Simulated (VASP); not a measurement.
# ZrB (Fm-3m) in VASP: settings compared

The runs below take ZrB through single point, with r2SCAN+rVV10, r2SCAN.

Everything below comes from runs of VASP 6.6.1. Logs are shortened: lines on timing, memory, paths and dates and some standing lists are left out, and cuts for length are marked.

**1. The cell of the first run**

The structure is cubic, space group Fm-3m (No. 225). The conventional cell has a = 4.967 Å, b = 4.967 Å, c = 4.967 Å, α = 90.00°, β = 90.00°, γ = 90.00°. Within 3.3 Å of Zr (site symmetry m-3m) lie 6 B at 2.48 Å. B (site symmetry m-3m) has 6 Zr at 2.48 Å within 3.3 Å.

**2. Single point, r2SCAN+rVV10 (15.32 Å³/atom)**

File POSCAR:

```
ZrB
1.0
    0.0000000000      2.4835398600      2.4835398600
    2.4835398600      0.0000000000      2.4835398600
    2.4835398600      2.4835398600      0.0000000000
Zr B
1 1
Direct
    0.5000000000      0.5000000000      0.5000000000
    0.0000000000      0.0000000000      0.0000000000
```

File INCAR.step1:

```
PREC = Accurate
ENCUT = 550
ISMEAR = 0
SIGMA = 0.05
LREAL = False
LASPH = True
NELM = 120
NBANDS = 14
GGA = PE
ALGO = Normal
EDIFF = 1E-5
LWAVE = True
LCHARG = False
GGA_COMPAT = False
```

File INCAR.step2:

```
PREC = Accurate
ENCUT = 550
EDIFF = 1E-6
ISMEAR = 0
SIGMA = 0.05
LREAL = False
LASPH = True
NELM = 120
ALGO = Normal
ISIF = 2
LWAVE = False
LCHARG = False
METAGGA = R2SCAN
LMIXTAU = True
LUSE_VDW = True
IVDW_NL = 2
BPARAM = 11.95
CPARAM = 0.0093
NBANDS = 14
ISTART = 1
GGA_COMPAT = False
```

File KPOINTS:

```
Automatic mesh
0
Gamma
  8 8 8
```

Potentials or basis: VASP PAW PBE potentials, release 64 (Zr_sv, B).

Command:

```console
cat potpaw_PBE.64/Zr_sv/POTCAR potpaw_PBE.64/B/POTCAR > POTCAR
cp INCAR.step1 INCAR
mpirun -np 1 vasp_std > vasp.out
cp INCAR.step2 INCAR
mpirun -np 1 vasp_std > vasp.out
```

OUTCAR:

```text
PREC = Accurate
   ENCUT = 550
   EDIFF = 1E-6
   ISMEAR = 0
   LREAL = False
   LASPH = True
   NELM = 120
   ISIF = 2
   METAGGA = R2SCAN
   IVDW_NL = 2
   BPARAM = 11.95
   ISTART = 1

 ion  position               nearest neighbor table
   1  0.500  0.500  0.500-   2 2.48   2 2.48   2 2.48   2 2.48   2 2.48   2 2.48
   2  0.000  0.000  0.000-   1 2.48   1 2.48   1 2.48   1 2.48   1 2.48   1 2.48

  LATTYP: Found a face centered cubic cell.
 ALAT       =     4.9670797200

  Lattice vectors:

 A1 = (   0.0000000000,   2.4835398600,   2.4835398600)
 A2 = (   2.4835398600,   0.0000000000,   2.4835398600)
 A3 = (   2.4835398600,   2.4835398600,   0.0000000000)

Analysis of symmetry for initial positions (statically):
=====================================================================
 Subroutine PRICEL returns:
 Original cell was already a primitive cell.

 Routine SETGRP: Setting up the symmetry group for a
 face centered cubic supercell.

 Subroutine GETGRP returns: Found 48 space group operations
 (whereof 48 operations were pure point group operations)
 out of a pool of 48 trial point group operations.

The static configuration has the point symmetry O_h .

Analysis of symmetry for dynamics (positions and initial velocities):
=====================================================================
 Subroutine PRICEL returns:
 Original cell was already a primitive cell.

 Routine SETGRP: Setting up the symmetry group for a
 face centered cubic supercell.

 Subroutine GETGRP returns: Found 48 space group operations
 (whereof 48 operations were pure point group operations)
 out of a pool of 48 trial point group operations.

The dynamic configuration has the point symmetry O_h .

 Subroutine INISYM returns: Found 48 space group operations
 (whereof 48 operations are pure point group operations),
 and found     1 'primitive' translations

----------------------------------------------------------------------------------------

                                     Primitive cell

  volume of cell :      30.6368

  direct lattice vectors                    reciprocal lattice vectors
     0.000000000  2.483539860  2.483539860    -0.201325539  0.201325539  0.201325539
     2.483539860  0.000000000  2.483539860     0.201325539 -0.201325539  0.201325539
     2.483539860  2.483539860  0.000000000     0.201325539  0.201325539 -0.201325539

  length of vectors
     3.512255753  3.512255753  3.512255753     0.348706062  0.348706062  0.348706062

  position of ions in fractional coordinates (direct lattice)
     0.500000000  0.500000000  0.500000000
     0.000000000  0.000000000  0.000000000

  ion indices of the primitive-cell ions
   primitive index   ion index
                 1           1
                 2           2

----------------------------------------------------------------------------------------

 KPOINTS: Automatic mesh

Automatic generation of k-mesh.
 Grid dimensions read from file:
 generate k-points for:    8    8    8

 Generating k-lattice:

  Cartesian coordinates                     Fractional coordinates (reciprocal lattice)
    -0.025165692  0.025165692  0.025165692     0.125000000  0.000000000  0.000000000
     0.025165692 -0.025165692  0.025165692     0.000000000  0.125000000  0.000000000
     0.025165692  0.025165692 -0.025165692     0.000000000  0.000000000  0.125000000

  Length of vectors
     0.043588258  0.043588258  0.043588258

  Shift w.r.t. Gamma in fractional coordinates (k-lattice)
     0.000000000  0.000000000  0.000000000

 Subroutine IBZKPT returns following result:
 ===========================================

 Found     29 irreducible k-points:

 Following reciprocal coordinates:
            Coordinates               Weight
  0.000000  0.000000  0.000000      1.000000
  0.125000  0.000000  0.000000      8.000000
  0.250000  0.000000  0.000000      8.000000
  0.375000  0.000000  0.000000      8.000000
  0.500000  0.000000  0.000000      4.000000
  0.125000  0.125000  0.000000      6.000000
[... 16 lines left out ...]
  0.500000  0.250000  0.125000     48.000000
 -0.375000  0.250000  0.125000     24.000000
 [... further k-points ...]
   k-points           NKPTS =     29   k-points in BZ     NKDIM =     29   number of bands    NBANDS=     14
   number of dos      NEDOS =    301   number of ions     NIONS =      2
   total plane-waves  NPLWV =  21952
   dimension x,y,z NGX =    28 NGY =   28 NGZ =   28
   dimension x,y,z NGXF=    56 NGYF=   56 NGZF=   56
   ions per type =               1   1
   NGX,Y,Z   is equivalent  to a cutoff of  13.25, 13.25, 13.25 a.u.
   NGXF,Y,Z  is equivalent  to a cutoff of  26.51, 26.51, 26.51 a.u.
 SYSTEM =  unknown system
   PREC   = accura    normal or accurate (medium, high low for compatibility)
   ISTART =      1    job   : 0-new  1-cont  2-samecut
   ICHARG =      0    charge: 1-file 2-atom 10-const
   ISPIN  =      1    spin polarized calculation?
[... 73 lines left out ...]
     10      10.2627      0.00000
     11      10.6089      0.00000
     12      10.6089      0.00000
     13      10.6089      0.00000
     14      18.1462      0.00000

 k-point     2 :       0.1250    0.0000    0.0000
  band No.  band energies     occupation
      1     -42.1883      2.00000
      2     -19.4071      2.00000
      3     -19.3386      2.00000
      4     -19.3386      2.00000
      5      -1.0944      2.00000
      6       7.9800      0.00000
      7       8.3810      0.00000
      8       8.3810      0.00000
      9       9.5731      0.00000
     10       9.5731      0.00000
     11      11.0161      0.00000
     12      12.6530      0.00000
     13      12.6530      0.00000
     14      18.7622      0.00000

 k-point     3 :       0.2500    0.0000    0.0000
  band No.  band energies     occupation
      1     -42.1697      2.00000
      2     -19.5861      2.00000
      3     -19.3566      2.00000
      4     -19.3566      2.00000
      5      -0.1502      2.00000
      6       6.2174      2.00000
      7       7.0547      1.89276
      8       7.0547      1.89275
      9      10.3689      0.00000
     10      10.3689      0.00000
     11      11.4965      0.00000
     12      15.0963      0.00000
     13      15.0963      0.00000
     14      18.6167      0.00000

 k-point     4 :       0.3750    0.0000    0.0000
  band No.  band energies     occupation
      1     -42.1510      2.00000
      2     -19.7592      2.00000
      3     -19.3746      2.00000
      4     -19.3746      2.00000
      5       1.1768      2.00000
      6       4.4879      2.00000
      7       6.2127      2.00000
      8       6.2127      2.00000
      9      11.4651      0.00000
     10      11.4651      0.00000
     11      12.3152      0.00000
     12      16.4552      0.00000
     13      17.3556      0.00000
     14      17.3556      0.00000

 k-point     5 :       0.5000    0.0000    0.0000
  band No.  band energies     occupation
      1     -42.1433      2.00000
      2     -19.8293      2.00000
      3     -19.3820      2.00000
      4     -19.3820      2.00000
      5       2.3567      2.00000
      6       3.2060      2.00000
      7       5.9277      2.00000
      8       5.9277      2.00000
      9      12.0635      0.00000
     10      12.0635      0.00000
     11      13.3457      0.00000
[... 276 lines left out ...]
 k-point    22 :       0.3750    0.2500    0.1250
  band No.  band energies     occupation
      1     -42.1558      2.00000
      2     -19.6221      2.00000
      3     -19.4510      2.00000
      4     -19.3846      2.00000
      5       0.4252      2.00000
      6       5.3386      2.00000
      7       6.7569      2.00000
      8       7.1491      0.28961
      9       9.6394      0.00000
     10      11.6735      0.00000
     11      12.9123      0.00000
     12      13.5162      0.00000
     13      16.6544      0.00000
     14      19.5280      0.00000

 k-point    23 :       0.5000    0.2500    0.1250
  band No.  band energies     occupation
      1     -42.1407      2.00000
      2     -19.7153      2.00000
      3     -19.5001      2.00000
      4     -19.4102      2.00000
      5       1.3055      2.00000
      6       4.5972      2.00000
      7       6.1582      2.00000
      8       6.6004      2.00000
      9      10.5252      0.00000
     10      12.2863      0.00000
     11      13.0337      0.00000
     12      14.6425      0.00000
     13      16.9101      0.00000
     14      18.8936      0.00000

 k-point    24 :      -0.3750    0.2500    0.1250
  band No.  band energies     occupation
      1     -42.1345      2.00000
      2     -19.7559      2.00000
      3     -19.5132      2.00000
      4     -19.4254      2.00000
      5       1.7801      2.00000
      6       4.1808      2.00000
      7       6.0065      2.00000
      8       6.4025      2.00000
      9      11.5373      0.00000
     10      11.6612      0.00000
     11      12.9747      0.00000
     12      16.1687      0.00000
     13      16.3274      0.00000
     14      17.9207      0.00000

 [... further k-points ...]

------------------------ aborting loop because EDIFF is reached ----------------------------------------

  FORCE on cell =-STRESS in cart. coord.  units (eV):
  Direction    XX          YY          ZZ          XY          YZ          ZX
  --------------------------------------------------------------------------------------
  -------------------------------------------------------------------------------------
  Total       -1.1225936     -1.1225936     -1.1225936     -0.0000000      0.0000000      0.0000000
  in kB      -58.7069782    -58.7069782    -58.7069782     -0.0000000      0.0000000      0.0000000
  external PRESSURE =     -58.7069782 kB  Pullay stress =       0.0000000 kB

 VOLUME and BASIS-vectors are now :
 -----------------------------------------------------------------------------
  energy-cutoff  :      550.00
  volume of cell :       30.64
      direct lattice vectors                 reciprocal lattice vectors
     0.000000000  2.483539860  2.483539860    -0.201325539  0.201325539  0.201325539
     2.483539860  0.000000000  2.483539860     0.201325539 -0.201325539  0.201325539
     2.483539860  2.483539860  0.000000000     0.201325539  0.201325539 -0.201325539

 POSITION                                       TOTAL-FORCE (eV/Angst)
 -----------------------------------------------------------------------------------
      2.48354      2.48354      2.48354        -0.000000      0.000000      0.000000
      0.00000      0.00000      0.00000         0.000000     -0.000000     -0.000000
 -----------------------------------------------------------------------------------
    total drift:                                0.000000      0.000000      0.000000

  FREE ENERGIE OF THE ION-ELECTRON SYSTEM (eV)
  ---------------------------------------------------
  free  energy   TOTEN  =       -30.7338598371 eV

  energy  without entropy=      -30.7326571243  energy(sigma->0) =      -30.73325848
```

It took 2.5 min on 1 thread of Intel Xeon 8481C, shared host; peak memory 0.27 GiB.

Results:

| Property | Result |
| --- | --- |
| Free energy | -30.7339 eV |
| Pressure | -5.9 GPa |
| Band gap on the k mesh | zero (an odd number of electrons rules out a gap without spin polarisation) |

Levels at points of the mesh, in eV from the Fermi level:
| k point | band 4 | band 5 | band 6 | band 7 | band 8 | band 9 | band 10 | band 11 | band 12 | band 13 |
| --- | --- | --- | --- | --- | --- | --- | --- | --- | --- | --- |
| (0.00, 0.00, 0.00) | -26.44 | -8.55 | 1.93 | 1.93 | 1.93 | 3.15 | 3.15 | 3.50 | 3.50 | 3.50 |
| (0.50, 0.00, 0.00) | -26.49 | -4.75 | -3.91 | -1.18 | -1.18 | 4.95 | 4.95 | 6.23 | 7.62 | 11.44 |
| (0.50, 0.50, 0.00) | -26.62 | -6.53 | -1.04 | -0.65 | 2.00 | 2.00 | 4.52 | 5.85 | 5.85 | 8.60 |

Caveat: the cell stands under tension; the PAW data sets were made with another functional, which shifts forces and pressure a little; an odd number of electrons without spin polarisation forces a metal; a magnetic or distorted state may lie lower.

**3. Single point, r2SCAN (15.11 Å³/atom)**

This run uses another cell than the first one, of 15.11 Å³/atom.

File POSCAR:

```
ZrB
1.0
    0.0000000000      2.4720239654      2.4720239654
    2.4720239654      0.0000000000      2.4720239654
    2.4720239654      2.4720239654      0.0000000000
Zr B
1 1
Direct
    0.5000000000      0.5000000000      0.5000000000
    0.0000000000      0.0000000000      0.0000000000
```

File INCAR.step1:

```
PREC     = Accurate       # precision mode
ENCUT    = 550            # plane-wave cutoff, eV
ISMEAR   = 0              # smearing method
SIGMA    = 0.05           # smearing width, eV
LREAL    = F              # projectors in reciprocal space
LASPH    = T              # aspherical terms in the spheres
NELM     = 120            # most SCF steps
NBANDS   = 14             # bands
GGA      = PE             # functional
ALGO     = Normal         # electronic algorithm
EDIFF    = 1E-5           # SCF threshold, eV
LWAVE    = T              # write WAVECAR
LCHARG   = F              # write CHGCAR
GGA_COMPAT= F
```

File INCAR.step2:

```
PREC     = Accurate       # precision mode
ENCUT    = 550            # plane-wave cutoff, eV
EDIFF    = 1E-6           # SCF threshold, eV
ISMEAR   = 0              # smearing method
SIGMA    = 0.05           # smearing width, eV
LREAL    = F              # projectors in reciprocal space
LASPH    = T              # aspherical terms in the spheres
NELM     = 120            # most SCF steps
ALGO     = Normal         # electronic algorithm
ISIF     = 2              # what is computed and relaxed
LWAVE    = F              # write WAVECAR
LCHARG   = F              # write CHGCAR
METAGGA  = R2SCAN         # meta-GGA
LMIXTAU  = T            
NBANDS   = 14             # bands
ISTART   = 1            
GGA_COMPAT= F
```

KPOINTS is that of step 2.

Potentials or basis: VASP PAW PBE potentials, release 64 (Zr_sv, B).

Command:

```console
cat potpaw_PBE.64/Zr_sv/POTCAR potpaw_PBE.64/B/POTCAR > POTCAR
cp INCAR.step1 INCAR
mpirun -np 1 vasp_std > vasp.out
cp INCAR.step2 INCAR
mpirun -np 1 vasp_std > vasp.out
```

It took 75 s on 1 thread of Intel Xeon 8481C, shared host; peak memory 0.17 GiB.

It converged, with:

* Free energy: -30.9709 eV
* Pressure: -3.1 GPa
* Band gap on the k mesh: zero (an odd number of electrons rules out a gap without spin polarisation)

Levels at points of the mesh, in eV from the Fermi level:
```csv
k point,band 5,band 6,band 7,band 8,band 9,band 10,band 11,band 12
"(0.00, 0.00, 0.00)",-8.58,1.96,1.96,1.96,3.19,3.19,3.53,3.53
"(0.50, 0.00, 0.00)",-4.72,-3.93,-1.20,-1.20,5.03,5.03,6.34,7.70
"(0.50, 0.50, 0.00)",-6.56,-1.01,-0.66,2.04,2.04,4.59,5.94,5.94
```

Caveat: the cell stands under tension; the PAW data sets were made with another functional, which shifts forces and pressure a little; an odd number of electrons without spin polarisation forces a metal; a magnetic or distorted state may lie lower.

**4. Single point, r2SCAN (15.40 Å³/atom)**

This run uses another cell than the first one, of 15.40 Å³/atom.

File POSCAR:

```
ZrB
1.0
    0.0000000000      2.4880765189      2.4880765189
    2.4880765189      0.0000000000      2.4880765189
    2.4880765189      2.4880765189      0.0000000000
Zr B
1 1
Direct
    0.5000000000      0.5000000000      0.5000000000
    0.0000000000      0.0000000000      0.0000000000
```

File INCAR.step1:

```
PREC = Accurate
ENCUT = 550
ISMEAR = 0
SIGMA = 0.05
LREAL = F
LASPH = T
NELM = 120
NBANDS = 14
GGA = PE
ALGO = Normal
EDIFF = 1E-5
LWAVE = T
LCHARG = F
GGA_COMPAT = F
```

File INCAR.step2:

```
PREC = Accurate
ENCUT = 550
EDIFF = 1E-6
ISMEAR = 0
SIGMA = 0.05
LREAL = F
LASPH = T
NELM = 120
ALGO = Normal
ISIF = 2
LWAVE = F
LCHARG = F
METAGGA = R2SCAN
LMIXTAU = T
NBANDS = 14
ISTART = 1
GGA_COMPAT = F
```

KPOINTS is that of step 3.

Command:

```console
cat potpaw_PBE.64/Zr_sv/POTCAR potpaw_PBE.64/B/POTCAR > POTCAR
cp INCAR.step1 INCAR
mpirun -np 1 vasp_std > vasp.out
cp INCAR.step2 INCAR
mpirun -np 1 vasp_std > vasp.out
```

It took 72 s on 1 thread of Intel Xeon 8481C, shared host; peak memory 0.17 GiB.

It converged, with:

* Free energy: -30.9544 eV
* Pressure: -5.9 GPa
* Band gap on the k mesh: zero (an odd number of electrons rules out a gap without spin polarisation)

Levels at points of the mesh, in eV from the Fermi level:
```tsv
k point	band 4	band 5	band 6	band 7	band 8	band 9	band 10	band 11	band 12	band 13
(0.00, 0.00, 0.00)	-26.49	-8.53	1.93	1.93	1.93	3.13	3.13	3.48	3.48	3.48
(0.50, 0.00, 0.00)	-26.54	-4.77	-3.88	-1.18	-1.18	4.92	4.92	6.19	7.61	11.36
(0.50, 0.50, 0.00)	-26.66	-6.52	-1.04	-0.62	1.99	1.99	4.48	5.81	5.81	8.53
```

Caveat: the cell stands under tension; the PAW data sets were made with another functional, which shifts forces and pressure a little; an odd number of electrons without spin polarisation forces a metal; a magnetic or distorted state may lie lower.

**5. Summary**

```csv
level,cell,gap on the mesh (eV),pressure (GPa)
r2SCAN+rVV10,"a = 3.512 Å, angles 60.0°, 2 atoms",none,-5.9
r2SCAN,"a = 3.496 Å, angles 60.0°, 2 atoms",none,-3.1
r2SCAN,"a = 3.519 Å, angles 60.0°, 2 atoms",none,-5.9
```

Alike in all rows: task single point; potentials or basis VASP PAW PBE potentials, release 64 (Zr_sv, B); no spin polarisation; k mesh 8 × 8 × 8; cutoff (eV) 550; smearing gaussian 0.05 eV.

Caveats: the cell stands under tension; the PAW data sets were made with another functional, which shifts forces and pressure a little; an odd number of electrons without spin polarisation forces a metal; a magnetic or distorted state may lie lower.

Absolute energies hang on the potentials; compare differences alone.
